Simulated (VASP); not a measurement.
Si3B4:

```
Si B
1.0
    -0.02100   -0.01477    3.37355
     8.03108    0.06525   -0.04814
    -3.95903    6.52378   -0.00526
Si B
6 8
Direct
  0.73800 0.64947 0.60670
  0.72606 0.96984 0.35731
  0.24515 0.61162 0.95656
  0.27070 0.35488 0.38586
  0.25661 0.03906 0.65462
  0.75568 0.39177 0.04143
  0.26471 0.56830 0.68473
  0.21459 0.11294 0.42921
  0.75173 0.69381 0.12423
  0.74212 0.42779 0.30462
  0.77089 0.87947 0.57722
  0.24107 0.30717 0.88058
  0.23721 0.33349 0.66630
  0.78549 0.66039 0.33064
```

| Item | Value |
| --- | --- |
| Program | VASP 6.6.1 |
| Task | relaxation of cell and atoms |
| Functional | PBE |
| Potentials or basis | VASP PAW PBE potentials, release 64 (Si, B) |
| Cutoff | 600 eV |
| k mesh | 6 × 3 × 3 |
| Occupations | gaussian, width 0.2 eV |
| Spin | no spin polarisation |

At the start: pressure 3.9 GPa; volume 12.69 Å³/atom.

**Question.** Where does the relaxation end?

**Answer.** Over 20 steps the energy falls by 53.3 meV/atom and the volume is 12.90 Å³/atom (+1.7 %); space group P1 (No. 1, to 0.1 Å) before, P6_3/m (No. 176, to 0.1 Å).

The path:
| step | energy change (eV) | largest force (eV/Å) | pressure (GPa) | volume (Å³) |
| --- | --- | --- | --- | --- |
| 1 | 0.0000 | 2.6127 | 3.94 | 177.61 |
| 2 | -0.4673 | 1.3691 | -2.72 | 185.61 |
| 3 | -0.6228 | 0.6475 | -1.16 | 182.83 |
| 4 | -0.7028 | 0.3709 | -0.15 | 181.07 |
| 5 | -0.7066 | 0.4925 | 0.15 | 180.60 |
| 6 | -0.7287 | 0.1887 | 0.11 | 180.46 |
| 7 | -0.7290 | 0.2134 | 0.11 | 180.44 |
| 8 | -0.7360 | 0.1064 | -0.09 | 180.64 |
| 9 | -0.7361 | 0.1250 | -0.13 | 180.68 |
| 10 | -0.7389 | 0.0825 | 0.00 | 180.47 |
| 11 | -0.7392 | 0.1049 | 0.06 | 180.36 |
| 12 | -0.7414 | 0.0807 | 0.07 | 180.35 |
| 13 | -0.7416 | 0.0891 | 0.08 | 180.34 |
| 14 | -0.7433 | 0.0513 | -0.04 | 180.54 |
| 15 | -0.7436 | 0.0683 | -0.12 | 180.66 |
| 16 | -0.7449 | 0.0386 | -0.03 | 180.57 |
| 17 | -0.7450 | 0.0485 | 0.01 | 180.53 |
| 18 | -0.7455 | 0.0297 | 0.02 | 180.51 |
| 19 | -0.7455 | 0.0360 | 0.02 | 180.51 |
| 20 | -0.7457 | 0.0235 | -0.01 | 180.55 |

Final structure:
```
Si B
1.0
     0.00736    0.00460    3.41028
     7.80891   -0.00282    0.01994
    -3.90719    6.78111   -0.00006
Si B
6 8
Direct
  0.74710 0.65325 0.61680
  0.74207 0.96363 0.34641
  0.25290 0.61703 0.96337
  0.25211 0.34701 0.38344
  0.25867 0.03639 0.65333
  0.74701 0.38264 0.03660
  0.24771 0.57206 0.69236
  0.23931 0.12048 0.42864
  0.75266 0.69217 0.11973
  0.75147 0.42815 0.30797
  0.76119 0.87958 0.57126
  0.24745 0.30757 0.88013
  0.24216 0.33325 0.66716
  0.75819 0.66678 0.33280
```

Timing: the PBE cell relaxation behind this (14 atoms in its input) took 31 min of wall time on one MPI rank of Intel Xeon Platinum 8488C (Sapphire Rapids). The command was `mpirun -np 1 vasp_std > vasp.out`. The host was shared, so the time is rough.
